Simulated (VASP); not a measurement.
Input of a VASP 6.6.1 run:

Contents of INCAR:

```
SYSTEM = PbO2
PREC = Accurate ; ENCUT = 520
EDIFF = 1E-7 ; ISMEAR = 0
SIGMA = 0.02 ; LREAL = .False.
LASPH = .True. ; NELM = 100
ALGO = Normal ; ISIF = 2
LWAVE = .False. ; LCHARG = .False.
GGA = PS ; NBANDS = 20
```

Contents of KPOINTS:

```
regular mesh
0
Gamma
  12 12 6
  0 0 0
```

File POSCAR:

```
PbO2
1.0
    3.3711887778      0.0000000000      0.0000000000
   -1.6855943889      2.9195351225      0.0000000000
    0.0000000000      0.0000000000      4.8272507637
Pb O
1 2
Direct
    0.0000000000      0.0000000000      0.0000000000
    0.6666666667      0.3333333333      0.7818968709
    0.3333333333      0.6666666667      0.2181031291
```

Potentials or basis: VASP PAW PBE potentials, release 64 (Pb_d, O).

Run with:

```bash
$ cat potpaw_PBE.64/Pb_d/POTCAR potpaw_PBE.64/O/POTCAR > POTCAR
$ mpirun -np 1 vasp_std > vasp.out
```

**Question.** Estimate the pressure.

**Answer.** 0.3 GPa.

**Question.** Estimate the band gap on the k mesh.

**Answer.** 0.69 eV (least direct gap 0.86 eV).

**Question.** Estimate the largest force.

**Answer.** 0.031 eV/Å.

Forces in eV/Å, atoms in the order of the input:
```
Pb   0.000  0.000  0.000
O    0.000  0.000 -0.031
O    0.000  0.000  0.031
```

Caveat: the PAW data sets were made with another functional, which shifts forces and pressure a little; spin-orbit coupling is left out, which moves the levels of the heavy elements. A k mesh can miss the band edges.

Run time: the PBEsol single point behind this (3 atoms in its input) needed 98 s of wall time on one MPI rank of AMD EPYC 7R32 (Zen 2). The host was shared with other jobs, which can slow a run.
